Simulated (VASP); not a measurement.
# Mg2B3 (P-3m1) in VASP: a series of runs

Mg2B3 is run at these levels: PBE; tasks: single point, relaxation of cell and atoms.

Everything below comes from runs of VASP 6.6.1. Logs are shortened: lines on timing, memory, paths and dates and some standing lists are left out, and cuts for length are marked.

## (1) The cell of the first run

Symmetry: P-3m1, No. 164, trigonal system. Conventional cell: a = 3.657 Å, b = 3.657 Å, c = 4.480 Å, α = 90.00°, β = 90.00°, γ = 120.00°. Mg (site symmetry 3m) has 8 B at 2.12 to 2.36 Å and 3 Mg at 2.55 Å within 2.8 Å. B (site symmetry -3m) has 6 Mg at 2.23 Å and 6 B at 2.68 Å within 2.9 Å. B (site symmetry 3m) has 5 Mg at 2.12 to 2.36 Å and 6 B at 2.42 to 2.68 Å within 2.8 Å.

The cell was generated, and may not be a known phase.

## (2) Single point, PBE

Input file INCAR:

```
SYSTEM = Mg2B3
PREC = Accurate
ENCUT = 520
EDIFF = 1E-6
ISMEAR = 0
SIGMA = 0.1
LREAL = .FALSE.
LASPH = .TRUE.
NELM = 100
ALGO = Normal
ISIF = 2
LWAVE = .FALSE.
LCHARG = .FALSE.
GGA = PE
NBANDS = 14
```

Input file KPOINTS:

```
Automatic mesh
0
G
  6 6 4
  0 0 0
```

Input file POSCAR:

```
Mg2B3
1.0
    3.6565582600      0.0000000000      0.0000000000
   -1.8282791300      3.1666723400      0.0000000000
    0.0000000000      0.0000000000      4.4797158700
Mg B
2 3
Direct
    0.3333333300      0.6666666700      0.1600000000
    0.6666666700      0.3333333300      0.8400000000
    0.0000000000      0.0000000000      0.0000000000
    0.3333333300      0.6666666700      0.6330000200
    0.6666666700      0.3333333300      0.3669999800
```

Potentials or basis: VASP PAW PBE potentials, release 64 (Mg, B).

The run is started by

```console
> cat potpaw_PBE.64/Mg/POTCAR potpaw_PBE.64/B/POTCAR > POTCAR
> mpirun -np 1 vasp_std > vasp.out
```

OUTCAR:

```text
SYSTEM = Mg2B3
   PREC = Accurate
   ENCUT = 520
   EDIFF = 1E-6
   ISMEAR = 0
   LREAL = .FALSE.
   LASPH = .TRUE.
   NELM = 100
   ISIF = 2
   GGA = PE

 ion  position               nearest neighbor table
   1  0.333  0.667  0.160-   4 2.12   3 2.23   3 2.23   3 2.23   5 2.31   5 2.31   5 2.31   4 2.36
                             2 2.55   2 2.55   2 2.55
   2  0.667  0.333  0.840-   5 2.12   3 2.23   3 2.23   3 2.23   4 2.31   4 2.31   4 2.31   5 2.36
                             1 2.55   1 2.55   1 2.55
   3  0.000  0.000  0.000-   1 2.23   2 2.23   1 2.23   2 2.23   2 2.23   1 2.23
   4  0.333  0.667  0.633-   1 2.12   2 2.31   2 2.31   2 2.31   1 2.36
   5  0.667  0.333  0.367-   2 2.12   1 2.31   1 2.31   1 2.31   2 2.36

  LATTYP: Found a hexagonal cell.
 ALAT       =     3.6565582600
 C/A-ratio  =     1.2251181443

  Lattice vectors:

 A1 = (   3.6565582600,   0.0000000000,   0.0000000000)
 A2 = (  -1.8282791300,   3.1666723400,   0.0000000000)
 A3 = (   0.0000000000,   0.0000000000,   4.4797158700)

Analysis of symmetry for initial positions (statically):
=====================================================================
 Subroutine PRICEL returns:
 Original cell was already a primitive cell.

 Routine SETGRP: Setting up the symmetry group for a
 hexagonal supercell.

 Subroutine GETGRP returns: Found 12 space group operations
 (whereof 12 operations were pure point group operations)
 out of a pool of 24 trial point group operations.

The static configuration has the point symmetry D_3d.

Analysis of symmetry for dynamics (positions and initial velocities):
=====================================================================
 Subroutine PRICEL returns:
 Original cell was already a primitive cell.

 Routine SETGRP: Setting up the symmetry group for a
 hexagonal supercell.

 Subroutine GETGRP returns: Found 12 space group operations
 (whereof 12 operations were pure point group operations)
 out of a pool of 24 trial point group operations.

The dynamic configuration has the point symmetry D_3d.

 Subroutine INISYM returns: Found 12 space group operations
 (whereof 12 operations are pure point group operations),
 and found     1 'primitive' translations

----------------------------------------------------------------------------------------

                                     Primitive cell

  volume of cell :      51.8712

  direct lattice vectors                    reciprocal lattice vectors
     3.656558260  0.000000000  0.000000000     0.273481216  0.157894454  0.000000000
    -1.828279130  3.166672340  0.000000000     0.000000000  0.315788908  0.000000000
     0.000000000  0.000000000  4.479715870     0.000000000  0.000000000  0.223228443

  length of vectors
     3.656558260  3.656558257  4.479715870     0.315788908  0.315788908  0.223228443

  position of ions in fractional coordinates (direct lattice)
     0.333333330  0.666666670  0.160000000
     0.666666670  0.333333330  0.840000000
     0.000000000  0.000000000  0.000000000
     0.333333330  0.666666670  0.633000020
     0.666666670  0.333333330  0.366999980

  ion indices of the primitive-cell ions
   primitive index   ion index
                 1           1
                 2           2
                 3           3
                 4           4
                 5           5

----------------------------------------------------------------------------------------

 KPOINTS: Automatic mesh

Automatic generation of k-mesh.
 Grid dimensions read from file:
 generate k-points for:    6    6    4

 Generating k-lattice:

  Cartesian coordinates                     Fractional coordinates (reciprocal lattice)
     0.045580203  0.026315742  0.000000000     0.166666667  0.000000000  0.000000000
     0.000000000  0.052631485  0.000000000     0.000000000  0.166666667  0.000000000
     0.000000000  0.000000000  0.055807111     0.000000000  0.000000000  0.250000000

  Length of vectors
     0.052631485  0.052631485  0.055807111

  Shift w.r.t. Gamma in fractional coordinates (k-lattice)
     0.000000000  0.000000000  0.000000000

 Subroutine IBZKPT returns following result:
 ===========================================

 Found     24 irreducible k-points:

 Following reciprocal coordinates:
            Coordinates               Weight
  0.000000  0.000000  0.000000      1.000000
  0.166667 -0.000000  0.000000      6.000000
  0.333333  0.000000  0.000000      6.000000
  0.500000 -0.000000  0.000000      3.000000
  0.166667  0.166667  0.000000      6.000000
  0.333333  0.166667  0.000000     12.000000
[... 16 lines left out ...]
  0.333333  0.166667  0.500000     12.000000
  0.333333  0.333333  0.500000      2.000000
   k-points           NKPTS =     24   k-points in BZ     NKDIM =     24   number of bands    NBANDS=     14
   number of dos      NEDOS =    301   number of ions     NIONS =      5
   total plane-waves  NPLWV =  28224
   dimension x,y,z NGX =    28 NGY =   28 NGZ =   36
   dimension x,y,z NGXF=    56 NGYF=   56 NGZF=   72
   ions per type =               2   3
   NGX,Y,Z   is equivalent  to a cutoff of  12.73, 12.73, 13.36 a.u.
   NGXF,Y,Z  is equivalent  to a cutoff of  25.46, 25.46, 26.72 a.u.
 SYSTEM =  Mg2B3
   PREC   = accura    normal or accurate (medium, high low for compatibility)
   ISTART =      0    job   : 0-new  1-cont  2-samecut
   ICHARG =      2    charge: 1-file 2-atom 10-const
   ISPIN  =      1    spin polarized calculation?
   LNONCOLLINEAR =      F non collinear calculations
   LSORBIT =      F    spin-orbit coupling
   LASPH  =      T    aspherical Exc in radial PAW
   ENCUT  =  520.0 eV  38.22 Ry    6.18 a.u.   6.80  6.80  8.33*2*pi/ulx,y,z
   NELM   =    100;   NELMIN=  2; NELMDL= -5     # of ELM steps
   EDIFF  = 0.1E-05   stopping-criterion for ELM
   LREAL  =      F    real-space projection
   EDIFFG = 0.1E-04   stopping-criterion for IOM
   NSW    =      0    number of steps for IOM
   IBRION =     -1    ionic relax: 0-MD 1-quasi-New 2-CG
   NFREE  =      0    steps in history (QN), initial steepest desc. (CG)
   ISIF   =      2    stress and relaxation
   ISYM   =      2    0-nonsym 1-usesym 2-fastsym
   POTIM  = 0.5000    time-step for ionic-motion
   TEBEG  =    0.0;   TEEND  =   0.0 temperature during run
   PSTRESS=    0.0 pullay stress
   NELECT =      13.0000    total number of electrons
   NUPDOWN=      -1.0000    fix difference up-down
   EMIN   =  10.00;   EMAX   =-10.00  energy-range for DOS
   EFERMI =   0.00;   METHOD = LEGACY
   ISMEAR =     0;   SIGMA  =   0.10  broadening in eV -4-tet -1-fermi 0-gaus
   EFERMI_NEDOS =   21; number of points for ismear=-14 and -15
   IALGO  =     38    algorithm
   IMIX   =      4    mixing-type and parameters
     AMIX     =   0.40;   BMIX     =  1.00
     AMIX_MAG =   1.60;   BMIX_MAG =  1.00
  volume/ion in A,a.u.               =      10.37        70.01
  Fermi-wavevector in a.u.,A,eV,Ry     =   1.032161  1.950501 14.495040  1.065355
  Thomas-Fermi vector in A             =   2.166344
   LORBIT       =      0    0 simple, 1 ext, 2 COOP (PROOUT), +10 PAW based schemes
   GGA     = PE    functional components
   LHFCALC =     F    Hartree Fock is set to
   AEXX    =    0.0000 exact exchange contribution
   IVDW    =     0    specifies the selected vdW correction
   LEPSILON=     F    determine dielectric tensor
   LRPA    =     F    only Hartree local field effects (RPA)
 non-spin polarized calculation
 Gauss-broadening in eV      SIGMA  =   0.10
  energy-cutoff  :      520.00
  volume of cell :       51.87
 maximum number of plane-waves:      1408
 NGX is ok and might be reduce to    28

 number of electron      13.0000000 magnetization

 Free energy of the ion-electron system (eV)
  ---------------------------------------------------
  ext. energy  EPLUGINS =         0.00000000
  ---------------------------------------------------
  free energy    TOTEN  =       -15.89585684 eV

  energy without entropy =      -15.88631819  energy(sigma->0) =      -15.89108752

 E-fermi :   4.8851     XC(G=0): -10.7951

 val. band max:        4.8394666673   @ k =   0.1667  -0.0000   0.5000
 cond. band min:       4.9100905583   @ k =   0.1667   0.1667   0.0000
 fundamental gap:      0.0706238909
 Fermi energy:         4.8850725955

 k-point     1 :       0.0000    0.0000    0.0000
  band No.  band energies     occupation
      1      -6.6790      2.00000
      2      -0.9063      2.00000
      3      -0.5115      2.00000
      4       4.2678      2.00000
      5       4.2678      2.00000
      6       4.5351      2.00000
      7       4.5351      2.00000
      8       7.1935      0.00000
      9       7.2746      0.00000
     10       9.3036      0.00000
     11       9.5344      0.00000
     12       9.5344      0.00000
     13      13.1235      0.00000
     14      13.1235      0.00000

 k-point     2 :       0.1667   -0.0000    0.0000
  band No.  band energies     occupation
      1      -6.3194      2.00000
      2      -0.6952      2.00000
      3      -0.2945      2.00000
      4       2.1175      2.00000
      5       3.0994      2.00000
      6       4.1019      2.00000
      7       5.7437      0.00000
      8       7.5053      0.00000
      9       8.2581      0.00000
     10       8.7403      0.00000
     11       9.1010      0.00000
     12       9.6163      0.00000
     13      11.8043      0.00000
     14      13.5049      0.00000
[... 343 lines left out ...]
      1      -2.9339      2.00000
      2      -2.6938      2.00000
      3      -1.0128      2.00000
      4      -0.0684      2.00000
      5       1.4655      2.00000
      6       1.9879      2.00000
      7       5.8646      0.00000
      8       6.9850      0.00000
      9       8.1525      0.00000
     10       9.7705      0.00000
     11      10.3373      0.00000
     12      10.8933      0.00000
     13      13.4616      0.00000
     14      15.1632      0.00000

 k-point    24 :       0.3333    0.3333    0.5000
  band No.  band energies     occupation
      1      -1.8079      2.00000
      2      -1.7762      2.00000
      3      -1.7762      2.00000
      4      -0.1299      2.00000
      5      -0.1299      2.00000
      6       0.6849      2.00000
      7       7.5047      0.00000
      8       7.5047      0.00000
      9       8.3205      0.00000
     10       9.9743      0.00000
     11       9.9743      0.00000
     12      10.0624      0.00000
     13      15.6876      0.00000
     14      15.6893      0.00000

------------------------ aborting loop because EDIFF is reached ----------------------------------------

  FORCE on cell =-STRESS in cart. coord.  units (eV):
  Direction    XX          YY          ZZ          XY          YZ          ZX
  --------------------------------------------------------------------------------------
  -------------------------------------------------------------------------------------
  Total        6.1961143      6.1961143      8.8220043     -0.0000000      0.0000000      0.0000000
  in kB      191.3832425    191.3832420    272.4907411     -0.0000000      0.0000000      0.0000000
  external PRESSURE =     218.4190752 kB  Pullay stress =       0.0000000 kB

 VOLUME and BASIS-vectors are now :
 -----------------------------------------------------------------------------
  energy-cutoff  :      520.00
  volume of cell :       51.87
      direct lattice vectors                 reciprocal lattice vectors
     3.656558260  0.000000000  0.000000000     0.273481216  0.157894454  0.000000000
    -1.828279130  3.166672340  0.000000000     0.000000000  0.315788908  0.000000000
     0.000000000  0.000000000  4.479715870     0.000000000  0.000000000  0.223228443

 POSITION                                       TOTAL-FORCE (eV/Angst)
 -----------------------------------------------------------------------------------
     -0.00000      2.11111      0.71675        -0.000000      0.000000      0.687441
      1.82828      1.05556      3.76296        -0.000000     -0.000000     -0.687441
      0.00000      0.00000      0.00000        -0.000000      0.000000     -0.000000
     -0.00000      2.11111      2.83566         0.000000     -0.000000      0.016222
      1.82828      1.05556      1.64406        -0.000000      0.000000     -0.016222
 -----------------------------------------------------------------------------------
    total drift:                                0.000000     -0.000000      0.000000

  FREE ENERGIE OF THE ION-ELECTRON SYSTEM (eV)
  ---------------------------------------------------
  free  energy   TOTEN  =       -15.8958568416 eV

  energy  without entropy=      -15.8863181899  energy(sigma->0) =      -15.89108752
```

Wall time 10 s (1 thread of AMD EPYC 9R45 (Zen 5), shared host); peak memory 0.14 GiB.

What came out:

```yaml
Free_energy: -15.8959 eV
Pressure: 21.8 GPa
Largest_force: 0.687 eV/Å
Band_gap_on_the_k_mesh: zero (an odd number of electrons rules out a gap without spin polarisation)
```

Forces in eV/Å, atoms in the order of the input:
```
Mg   0.000  0.000  0.687
Mg   0.000  0.000 -0.687
B    0.000  0.000  0.000
B    0.000  0.000  0.016
B    0.000  0.000 -0.016
```

Stress tensor (GPa, compression positive):
```
19.14  0.00  0.00
 0.00 19.14  0.00
 0.00  0.00 27.25
```

Levels at points of the mesh, in eV from the Fermi level:
| k point | band 2 | band 3 | band 4 | band 5 | band 6 | band 7 | band 8 | band 9 | band 10 | band 11 |
| --- | --- | --- | --- | --- | --- | --- | --- | --- | --- | --- |
| (0.00, 0.00, 0.00) | -5.79 | -5.40 | -0.62 | -0.62 | -0.35 | -0.35 | 2.31 | 2.39 | 4.42 | 4.65 |
| (0.50, 0.00, 0.00) | -8.33 | -3.89 | -3.13 | -2.94 | -2.39 | -1.57 | 1.66 | 3.59 | 3.61 | 3.83 |
| (0.00, 0.00, 0.50) | -9.75 | -0.84 | -0.84 | -0.80 | 0.63 | 1.06 | 1.06 | 2.15 | 2.15 | 2.91 |
| (0.50, 0.00, 0.50) | -7.03 | -7.00 | -5.70 | -1.64 | -1.39 | -0.71 | 0.35 | 3.51 | 5.33 | 5.98 |

Caveat: the stress differs along the axes, from 19 to 27 GPa; an odd number of electrons without spin polarisation forces a metal; a magnetic or distorted state may lie lower.

## (3) Single point, PBE

This run uses another cell than the first one, of 12.46 Å³/atom.

Input file INCAR:

```
SYSTEM = Mg2B3
PREC     = Accurate       ! precision mode
ENCUT    = 520            ! plane-wave cutoff, eV
EDIFF    = 1E-6           ! SCF threshold, eV
ISMEAR   = 0              ! smearing method
SIGMA    = 0.1            ! smearing width, eV
LREAL    = .FALSE.        ! projectors in reciprocal space
LASPH    = .TRUE.         ! aspherical terms in the spheres
NELM     = 60             ! most SCF steps
ALGO     = Normal         ! electronic algorithm
ISIF     = 2              ! what is computed and relaxed
LWAVE    = .FALSE.        ! write WAVECAR
LCHARG   = .TRUE.         ! write CHGCAR
GGA      = PE             ! functional
LELF     = .TRUE.         ! ELF
LVHAR    = .TRUE.       
NBANDS   = 14             ! bands
```

Input file KPOINTS:

```
regular mesh
0
G
  6 6 4
  0 0 0
```

Input file POSCAR:

```
Mg2B3
1.0
    3.8328776583      0.0000000000      0.0000000000
   -1.9164388291      3.3193694217      0.0000000000
    0.0000000000      0.0000000000      4.8978530443
Mg B
2 3
Direct
    0.3333333333      0.6666666667      0.1736156976
    0.6666666667      0.3333333333      0.8263843024
    0.0000000000      0.0000000000      0.0000000000
    0.3333333333      0.6666666667      0.6346160968
    0.6666666667      0.3333333333      0.3653839032
```

Potentials or basis: VASP PAW PBE potentials, release 64 (Mg, B).

The run is started by

```console
> cat potpaw_PBE.64/Mg/POTCAR potpaw_PBE.64/B/POTCAR > POTCAR
> mpirun -np 1 vasp_std > vasp.out
```

Wall time 13 s (1 thread of AMD EPYC 9R45 (Zen 5), shared host); peak memory 0.15 GiB.

The run converged. Its results:

- Free energy: -16.5776 eV
- Pressure: 0.2 GPa
- Largest force: 0.010 eV/Å
- Band gap on the k mesh: zero (an odd number of electrons rules out a gap without spin polarisation)

Forces in eV/Å, atoms in the order of the input:
```
Mg   0.000  0.000 -0.003
Mg   0.000  0.000  0.003
B    0.000  0.000  0.000
B    0.000  0.000 -0.010
B    0.000  0.000  0.010
```

Stress tensor (GPa, compression positive):
```
0.19 0.00 0.00
0.00 0.19 0.00
0.00 0.00 0.31
```

Levels at points of the mesh, in eV from the Fermi level:
| k point | band 4 | band 5 | band 6 | band 7 | band 8 | band 9 |
| --- | --- | --- | --- | --- | --- | --- |
| (0.00, 0.00, 0.00) | -0.16 | -0.16 | -0.10 | -0.10 | 1.63 | 1.80 |
| (0.50, 0.00, 0.00) | -2.92 | -2.35 | -2.18 | -1.58 | 1.49 | 2.96 |
| (0.00, 0.00, 0.50) | -0.52 | -0.42 | -0.42 | 1.07 | 1.07 | 2.11 |
| (0.50, 0.00, 0.50) | -5.00 | -1.25 | -1.04 | -0.61 | 0.15 | 2.68 |

Caveat: an odd number of electrons without spin polarisation forces a metal; a magnetic or distorted state may lie lower.

(Part 1 of 2 ends here.)

The gap in the log of VASP goes by the Fermi energy; the results here count the filled bands.